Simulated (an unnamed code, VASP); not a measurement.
**Ba4N: VASP beside the unnamed code**

```
Ba N
1.0
     5.91398    0.00000    0.00000
     0.00000    5.91398    0.00000
     0.00000    0.00000    5.91398
Ba N
4 1
Cartesian
  0.0000 2.9570 2.9570
  2.9570 0.0000 2.9570
  2.9570 2.9570 0.0000
  0.0000 0.0000 0.0000
  2.9570 2.9570 2.9570
```

Alike in both runs: functional PBE; k mesh 6 × 6 × 6; occupations gaussian, width 0.1 eV; no spin polarisation.

The unnamed code relaxed the structure, and its values are those at the end. VASP's run is a single point on that final structure, the one shown.

|  | VASP | unnamed code |
| --- | --- | --- |
| version | VASP 6.6.1 | unnamed code |
| potentials or method | VASP PAW PBE potentials, release 64 (Ba_sv, N) | scalar-relativistic, plane waves, PAW |
| plane-wave cutoff (eV) | 520 | 420 |
| valence electrons in the cell | 45 | 45 |

```tsv
	VASP	unnamed code	unnamed code less VASP
gap on the k mesh at the Fermi level (eV)	none	none	-
pressure (GPa)	0.5	0.0	-0.41
```

A gap of «none» marks a metal or a gap that the smearing closes. The functional is the same, so the differences come from potentials, cutoffs and numerics.

Spin-orbit coupling is off throughout.

Run times:

- unnamed code: 21 s of wall time on 1 thread of an Intel Xeon Platinum 8488C (Sapphire Rapids), started by `dft run input.yaml --threads 1 --pin off --max-ram 2048MiB --backend cpu --events-out ev --progress --plain --runs-dir out`.

Each time is that of a single run on a shared host, so it is rough. The unnamed code's time covers its whole relaxation, of 3 steps. The unnamed code was a development build.
